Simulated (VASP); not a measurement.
**KBr: single point with HSE06**

Crystal: KBr.

```
K Br
1.0
     4.55930    0.00000    0.00000
    -2.27965    3.94847    0.00000
     0.00000    0.00000    8.02006
K Br
2 2
Direct
  0.00000 0.00000 0.00000
  0.00000 0.00000 0.50000
  0.33333 0.66667 0.25000
  0.66667 0.33333 0.75000
```

| Property | Result |
| --- | --- |
| Program | VASP 6.6.1 |
| Task | single point |
| Functional | HSE06 |
| Potentials or basis | VASP PAW PBE potentials, release 64 (K_sv, Br) |
| Cutoff | 520 eV |
| k mesh | 6 × 6 × 2 |
| Occupations | gaussian, width 0.01 eV |
| Spin | no spin polarisation |

| Item | Value |
| --- | --- |
| Pressure | 0.4 GPa |
| Band gap on the k mesh | 5.51 eV |

Levels at points of the mesh, in eV from the valence-band top:
```tsv
k point	band 14	band 15	band 16	band 17	band 18	band 19
(0.00, 0.00, 0.00)	-0.18	0.00	0.00	5.51	7.73	7.98
(0.50, 0.00, 0.00)	-0.58	-0.37	-0.29	7.30	8.03	8.22
(0.00, 0.00, 0.50)	-0.14	-0.14	-0.14	6.74	6.74	8.57
(0.50, 0.00, 0.50)	-0.49	-0.33	-0.33	7.94	7.94	8.03
```

It took 55 min on 2 MPI ranks on Intel(R) Xeon(R) Platinum 8259CL CPU @ 2.50GHz (Skylake/Cascade Lake), on a shared host, peak memory 0.43 GiB a rank.

Caveat: the PAW data sets were made with another functional, which shifts forces and pressure a little.
